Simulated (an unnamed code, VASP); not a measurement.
## One calculation of Pd, two programs

```
Pd
1.0
     2.73215    0.00000    0.00000
    -1.36607    2.36611    0.00000
     0.00000    0.00000    9.02108
Pd
4
Direct
  0.00000 0.00000 0.00000
  0.00000 0.00000 0.50000
  0.33333 0.66667 0.25000
  0.66667 0.33333 0.75000
```

Alike in both runs: functional PBEsol; k mesh 18 × 18 × 6; occupations gaussian, width 0.1 eV; no spin polarisation.

The unnamed code relaxed the structure, and its values are those at the end. VASP's run is a single point on that final structure, the one shown.

|  | VASP | unnamed code |
| --- | --- | --- |
| version | VASP 6.6.1 | unnamed code |
| potentials or method | VASP PAW PBE potentials, release 64 (Pd) | scalar-relativistic, plane waves, PAW |
| plane-wave cutoff (eV) | 520 | 420 |
| valence electrons in the cell | 40 | 72 |

The unnamed code gave:

| Property | Result |
| --- | --- |
| gap on the k mesh at the Fermi level (eV) | none |
| pressure (GPa) | 0.0 |

What did VASP give for the same quantities?

gap on the k mesh at the Fermi level (eV): none; pressure (GPa): -0.3.

VASP's potentials were made for PBE, not for PBEsol. A gap of «none» marks a metal or a gap that the smearing closes. VASP's potentials hold 40 valence electrons a cell and the unnamed code's 72, so a difference there can come from the potentials and not from the codes.

Cost of the runs:

- unnamed code: 65 s of wall time on 1 thread of an Arm Neoverse V2, started by `dft run input.yaml --threads 1 --pin off --max-ram 2560MiB --backend cpu --events-out ev --progress --plain --runs-dir out`.

Each run was timed once on a shared host, so it is rough. The unnamed code's time covers its whole relaxation, of 5 steps. The unnamed code was a development build. These times show the scale of the cost.
